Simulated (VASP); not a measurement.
# Ga2O3 (R-3c) in VASP: relaxation of cell and atoms with PBE

Aim: the relaxation of cell and atoms of Ga2O3 with PBE.

Everything below comes from runs of VASP 6.6.1. Logs are shortened: lines on timing, memory, paths and dates and some standing lists are left out, and cuts for length are marked.

## 1. The cell of the first run

The structure is trigonal, space group R-3c (No. 167). Conventional cell: a = 4.997 Å, b = 4.997 Å, c = 13.451 Å, α = 90.00°, β = 90.00°, γ = 120.00°. Ga (site symmetry 3) has 6 O at 1.93 to 2.08 Å within 2.6 Å. O (site symmetry 2) has 4 Ga at 1.93 to 2.08 Å and 8 O at 2.62 to 2.84 Å within 2.9 Å.

## 2. Relaxation of cell and atoms, PBE

The input, INCAR:

```
SYSTEM = Ga2O3
ALGO = Normal
EDIFF = 1E-6
EDIFFG = -0.005
ENCUT = 600
GGA = PE
IBRION = 2
ISIF = 3
ISMEAR = 0
LASPH = .TRUE.
LCHARG = .FALSE.
LREAL = .FALSE.
LWAVE = .FALSE.
NELM = 80
NSW = 100
PREC = Accurate
SIGMA = 0.02
```

The input, KPOINTS:

```
k-points
0
G
  6 6 6
  0 0 0
```

The input, POSCAR:

```
Ga2O3
1.0
    2.4986991900      1.4426246500      4.4835497700
   -2.4986991900      1.4426246500      4.4835497700
    0.0000000000     -2.8852493000      4.4835497700
Ga O
4 6
Direct
    0.8555855800      0.8555855800      0.8555855800
    0.6444144200      0.6444144200      0.6444144200
    0.1444144200      0.1444144200      0.1444144200
    0.3555855800      0.3555855800      0.3555855800
    0.7500000000      0.4468328200      0.0531671800
    0.4468328200      0.0531671800      0.7500000000
    0.0531671800      0.7500000000      0.4468328200
    0.2500000000      0.5531671800      0.9468328200
    0.9468328200      0.2500000000      0.5531671800
    0.5531671800      0.9468328200      0.2500000000
```

Potentials or basis: VASP PAW PBE potentials, release 64 (Ga_d, O).

Run with:

```sh
> cat potpaw_PBE.64/Ga_d/POTCAR potpaw_PBE.64/O/POTCAR > POTCAR
> mpirun -np 1 vasp_std > vasp.out
```

OUTCAR:

```text
SYSTEM = Ga2O3
   EDIFF = 1E-6
   EDIFFG = -0.005
   ENCUT = 600
   GGA = PE
   IBRION = 2
   ISIF = 3
   ISMEAR = 0
   LASPH = .TRUE.
   LREAL = .FALSE.
   NELM = 80
   NSW = 100
   PREC = Accurate

 ion  position               nearest neighbor table
   1  0.856  0.856  0.856-   8 1.93  10 1.93   9 1.93   6 2.08   5 2.08   7 2.08   2 2.84
   2  0.644  0.644  0.644-   9 1.93  10 1.93   8 1.93   6 2.08   7 2.08   5 2.08   1 2.84
   3  0.144  0.144  0.144-   5 1.93   6 1.93   7 1.93  10 2.08   8 2.08   9 2.08   4 2.84
   4  0.356  0.356  0.356-   7 1.93   6 1.93   5 1.93  10 2.08   9 2.08   8 2.08   3 2.84
   5  0.750  0.447  0.053-   3 1.93   4 1.93   1 2.08   2 2.08
   6  0.447  0.053  0.750-   3 1.93   4 1.93   1 2.08   2 2.08
   7  0.053  0.750  0.447-   4 1.93   3 1.93   2 2.08   1 2.08
   8  0.250  0.553  0.947-   1 1.93   2 1.93   3 2.08   4 2.08
   9  0.947  0.250  0.553-   2 1.93   1 1.93   4 2.08   3 2.08
  10  0.553  0.947  0.250-   1 1.93   2 1.93   3 2.08   4 2.08

  LATTYP: Found a trigonal (rhomboedric) cell.
 ALAT       =     5.3316866058
 COS(alpha) =     0.5607328564

  Lattice vectors:

 A1 = (   2.4986991900,   1.4426246500,   4.4835497700)
 A2 = (  -2.4986991900,   1.4426246500,   4.4835497700)
 A3 = (   0.0000000000,  -2.8852493000,   4.4835497700)

Analysis of symmetry for initial positions (statically):
=====================================================================
 Subroutine PRICEL returns:
 Original cell was already a primitive cell.

 Routine SETGRP: Setting up the symmetry group for a
 trigonal (rhombohedral) supercell.

 Subroutine GETGRP returns: Found 12 space group operations
 (whereof  6 operations were pure point group operations)
 out of a pool of 12 trial point group operations.

The static configuration has the point symmetry S_6 .
 The point group associated with its full space group is D_3d.

Analysis of symmetry for dynamics (positions and initial velocities):
=====================================================================
 Subroutine PRICEL returns:
 Original cell was already a primitive cell.

 Routine SETGRP: Setting up the symmetry group for a
 trigonal (rhombohedral) supercell.

 Subroutine GETGRP returns: Found 12 space group operations
 (whereof  6 operations were pure point group operations)
 out of a pool of 12 trial point group operations.

The dynamic configuration has the point symmetry S_6 .
 The point group associated with its full space group is D_3d.

 Subroutine INISYM returns: Found 12 space group operations
 (whereof  6 operations are pure point group operations),
 and found     1 'primitive' translations

----------------------------------------------------------------------------------------

                                     Primitive cell

  volume of cell :      96.9707

  direct lattice vectors                    reciprocal lattice vectors
     2.498699190  1.442624650  4.483549770     0.200104119  0.115530167  0.074345853
    -2.498699190  1.442624650  4.483549770    -0.200104119  0.115530167  0.074345853
     0.000000000 -2.885249300  4.483549770     0.000000000 -0.231060334  0.074345853

  length of vectors
     5.331686606  5.331686606  5.331686606     0.242726562  0.242726562  0.242726562

  position of ions in fractional coordinates (direct lattice)
     0.855585580  0.855585580  0.855585580
     0.644414420  0.644414420  0.644414420
     0.144414420  0.144414420  0.144414420
     0.355585580  0.355585580  0.355585580
     0.750000000  0.446832820  0.053167180
     0.446832820  0.053167180  0.750000000
     0.053167180  0.750000000  0.446832820
     0.250000000  0.553167180  0.946832820
     0.946832820  0.250000000  0.553167180
     0.553167180  0.946832820  0.250000000

  ion indices of the primitive-cell ions
   primitive index   ion index
                 1           1
                 2           2
                 3           3
                 4           4
                 5           5
                 6           6
                 7           7
                 8           8
                 9           9
                10          10

----------------------------------------------------------------------------------------

 KPOINTS: k-points

Automatic generation of k-mesh.
 Grid dimensions read from file:
 generate k-points for:    6    6    6

 Generating k-lattice:

  Cartesian coordinates                     Fractional coordinates (reciprocal lattice)
     0.033350686  0.019255028  0.012390976     0.166666667 -0.000000000  0.000000000
    -0.033350686  0.019255028  0.012390976    -0.000000000  0.166666667  0.000000000
     0.000000000 -0.038510056  0.012390976     0.000000000  0.000000000  0.166666667

  Length of vectors
     0.040454427  0.040454427  0.040454427

  Shift w.r.t. Gamma in fractional coordinates (k-lattice)
     0.000000000  0.000000000  0.000000000

 Subroutine IBZKPT returns following result:
 ===========================================

 Found     32 irreducible k-points:

 Following reciprocal coordinates:
            Coordinates               Weight
  0.000000  0.000000  0.000000      1.000000
  0.166667 -0.000000  0.000000      6.000000
  0.333333  0.000000  0.000000      6.000000
  0.500000  0.000000  0.000000      3.000000
  0.166667  0.166667  0.000000      6.000000
  0.333333  0.166667  0.000000     12.000000
[... 16 lines left out ...]
  0.500000  0.500000  0.166667      6.000000
 -0.333333  0.500000  0.166667     12.000000
 [... further k-points ...]
   k-points           NKPTS =     32   k-points in BZ     NKDIM =     32   number of bands    NBANDS=     52
   number of dos      NEDOS =    301   number of ions     NIONS =     10
   total plane-waves  NPLWV = 110592
   dimension x,y,z NGX =    48 NGY =   48 NGZ =   48
   dimension x,y,z NGXF=    96 NGYF=   96 NGZF=   96
   ions per type =               4   6
   NGX,Y,Z   is equivalent  to a cutoff of  14.97, 14.97, 14.97 a.u.
   NGXF,Y,Z  is equivalent  to a cutoff of  29.93, 29.93, 29.93 a.u.
 SYSTEM =  Ga2O3
   PREC   = accura    normal or accurate (medium, high low for compatibility)
   ISTART =      0    job   : 0-new  1-cont  2-samecut
   ICHARG =      2    charge: 1-file 2-atom 10-const
   ISPIN  =      1    spin polarized calculation?
   LNONCOLLINEAR =      F non collinear calculations
   LSORBIT =      F    spin-orbit coupling
   LASPH  =      T    aspherical Exc in radial PAW
   ENCUT  =  600.0 eV  44.10 Ry    6.64 a.u.  10.65 10.65 10.65*2*pi/ulx,y,z
   NELM   =     80;   NELMIN=  2; NELMDL= -5     # of ELM steps
   EDIFF  = 0.1E-05   stopping-criterion for ELM
   LREAL  =      F    real-space projection
   EDIFFG = -.5E-02   stopping-criterion for IOM
   NSW    =    100    number of steps for IOM
   IBRION =      2    ionic relax: 0-MD 1-quasi-New 2-CG
   NFREE  =      1    steps in history (QN), initial steepest desc. (CG)
   ISIF   =      3    stress and relaxation
   ISYM   =      2    0-nonsym 1-usesym 2-fastsym
   POTIM  = 0.5000    time-step for ionic-motion
   TEBEG  =    0.0;   TEEND  =   0.0 temperature during run
   PSTRESS=    0.0 pullay stress
   NELECT =      88.0000    total number of electrons
   NUPDOWN=      -1.0000    fix difference up-down
   EMIN   =  10.00;   EMAX   =-10.00  energy-range for DOS
   EFERMI =   0.00;   METHOD = LEGACY
   ISMEAR =     0;   SIGMA  =   0.02  broadening in eV -4-tet -1-fermi 0-gaus
   EFERMI_NEDOS =   21; number of points for ismear=-14 and -15
   IALGO  =     38    algorithm
   IMIX   =      4    mixing-type and parameters
     AMIX     =   0.40;   BMIX     =  1.00
     AMIX_MAG =   1.60;   BMIX_MAG =  1.00
  volume/ion in A,a.u.               =       9.70        65.44
  Fermi-wavevector in a.u.,A,eV,Ry     =   1.584974  2.995167 34.179784  2.512143
  Thomas-Fermi vector in A             =   2.684510
   LORBIT       =      0    0 simple, 1 ext, 2 COOP (PROOUT), +10 PAW based schemes
   GGA     = PE    functional components
   LHFCALC =     F    Hartree Fock is set to
   AEXX    =    0.0000 exact exchange contribution
   IVDW    =     0    specifies the selected vdW correction
   LEPSILON=     F    determine dielectric tensor
   LRPA    =     F    only Hartree local field effects (RPA)
 conjugate gradient relaxation of ions
 non-spin polarized calculation
 Gauss-broadening in eV      SIGMA  =   0.02
  energy-cutoff  :      600.00
  volume of cell :       96.97
 maximum number of plane-waves:      3262
 NGX is ok and might be reduce to    48

--------------------------------------- Ionic step        1  -------------------------------------------

 number of electron      87.9999995 magnetization

 Free energy of the ion-electron system (eV)
  ---------------------------------------------------
  ext. energy  EPLUGINS =         0.00000000
  ---------------------------------------------------
  free energy    TOTEN  =       -59.29423075 eV

  energy without entropy =      -59.29423075  energy(sigma->0) =      -59.29423075

------------------------ aborting loop because EDIFF is reached ----------------------------------------

  FORCE on cell =-STRESS in cart. coord.  units (eV):
  Direction    XX          YY          ZZ          XY          YZ          ZX
  --------------------------------------------------------------------------------------
  -------------------------------------------------------------------------------------
  Total        5.4150505      5.4150505      4.9983863     -0.0000000      0.0000000      0.0000000
  in kB       89.4689874     89.4689875     82.5847452     -0.0000000      0.0000000      0.0000000
  external PRESSURE =      87.1742400 kB  Pullay stress =       0.0000000 kB
[... 293 lines left out ...]
  energy  without entropy=      -59.3990335775  energy(sigma->0) =      -59.39903358

--------------------------------------- Ionic step        8  -------------------------------------------

 number of electron      88.0000003 magnetization

 Free energy of the ion-electron system (eV)
  ---------------------------------------------------
  ext. energy  EPLUGINS =         0.00000000
  ---------------------------------------------------
  free energy    TOTEN  =       -59.39903455 eV

  energy without entropy =      -59.39903455  energy(sigma->0) =      -59.39903455

 E-fermi :   4.1645     XC(G=0): -11.9427

 val. band max:        4.0681713838   @ k =  -0.1667   0.1667   0.0000
 cond. band min:       6.4237997075   @ k =   0.0000   0.0000   0.0000
 fundamental gap:      2.3556283237
 Fermi energy:         4.1644685415

 k-point     1 :       0.0000    0.0000    0.0000
  band No.  band energies     occupation
      1     -14.5885      2.00000
      2     -12.7426      2.00000
      3     -12.7426      2.00000
      4     -12.7179      2.00000
      5     -12.7008      2.00000
      6     -12.7008      2.00000
[... 1309 lines left out ...]
     51      13.7655      0.00000
     52      14.5886      0.00000

 [... further k-points ...]

------------------------ aborting loop because EDIFF is reached ----------------------------------------

  FORCE on cell =-STRESS in cart. coord.  units (eV):
  Direction    XX          YY          ZZ          XY          YZ          ZX
  --------------------------------------------------------------------------------------
  -------------------------------------------------------------------------------------
  Total        0.0160034      0.0160034      0.0055415     -0.0000000     -0.0000000      0.0000000
  in kB        0.2539819      0.2539819      0.0879466     -0.0000000     -0.0000000      0.0000000
  external PRESSURE =       0.1986368 kB  Pullay stress =       0.0000000 kB
[... 25 lines left out ...]
  FREE ENERGIE OF THE ION-ELECTRON SYSTEM (eV)
  ---------------------------------------------------
  free  energy   TOTEN  =       -59.3990345469 eV

  energy  without entropy=      -59.3990345469  energy(sigma->0) =      -59.39903455

 reached required accuracy - stopping structural energy minimisation
```

It took 14 min on 1 thread of Intel Xeon Platinum 8488C (Sapphire Rapids), shared host; peak memory 0.42 GiB.

What came out:

```
Free energy                           : -59.3990 eV
Relaxed volume                        : 10.10 Å³/atom
Relaxed cell                          : a = 5.405 Å, b = 5.405 Å, c = 5.405 Å, α = 55.87°, β = 55.87°, γ = 55.87°
Space group after relaxing (to 0.1 Å) : R-3c (No. 167)
Energy gained by relaxing             : 10.5 meV/atom
Ionic steps                           : 8
Pressure after relaxing               : 0.0 GPa
Largest force after relaxing          : 0.004 eV/Å
Band gap on the k mesh                : 2.36 eV (least direct gap 2.59 eV)
```

Forces in eV/Å, atoms in the order of the input:
```
Ga   0.000  0.000  0.004
Ga   0.000  0.000 -0.004
Ga   0.000  0.000 -0.004
Ga   0.000  0.000  0.004
O   -0.001  0.002  0.000
O    0.002  0.000  0.000
O   -0.001 -0.002  0.000
O    0.001 -0.002  0.000
O    0.001  0.002  0.000
O   -0.002  0.000  0.000
```

Step by step:
```tsv
step	energy change (eV)	largest force (eV/Å)	pressure (GPa)	volume (Å³)
1	0.0000	0.0664	8.72	96.97
2	-0.0291	0.0198	-6.42	104.57
3	-0.1044	0.0375	-0.06	100.96
4	-0.1044	0.0384	0.19	100.88
5	-0.1047	0.0134	0.11	100.89
6	-0.1048	0.0056	0.06	100.90
7	-0.1048	0.0056	0.00	100.95
8	-0.1048	0.0040	0.02	100.95
```

Final structure:
```
Ga O
1.0
     2.53201    1.46186    4.54566
    -2.53201    1.46186    4.54566
     0.00000   -2.92372    4.54566
Ga O
4 6
Direct
  0.85589 0.85589 0.85589
  0.64411 0.64411 0.64411
  0.14411 0.14411 0.14411
  0.35589 0.35589 0.35589
  0.75000 0.44688 0.05312
  0.44688 0.05312 0.75000
  0.05312 0.75000 0.44688
  0.25000 0.55312 0.94688
  0.94688 0.25000 0.55312
  0.55312 0.94688 0.25000
```

Levels at points of the mesh, in eV from the valence-band top:
| k point | band 41 | band 42 | band 43 | band 44 | band 45 | band 46 | band 47 | band 48 |
| --- | --- | --- | --- | --- | --- | --- | --- | --- |
| (0.00, 0.00, 0.00) | -0.32 | -0.31 | -0.23 | -0.23 | 2.36 | 6.27 | 6.53 | 8.47 |
| (0.50, 0.00, 0.00) | -0.92 | -0.92 | -0.15 | -0.15 | 5.97 | 5.97 | 6.34 | 6.34 |
| (0.50, 0.50, 0.00) | -0.82 | -0.69 | -0.25 | -0.15 | 6.08 | 6.31 | 7.19 | 7.23 |
| (0.50, 0.50, 0.50) | -0.29 | -0.29 | -0.29 | -0.29 | 5.44 | 5.44 | 7.44 | 7.44 |

A k mesh can miss the band edges.
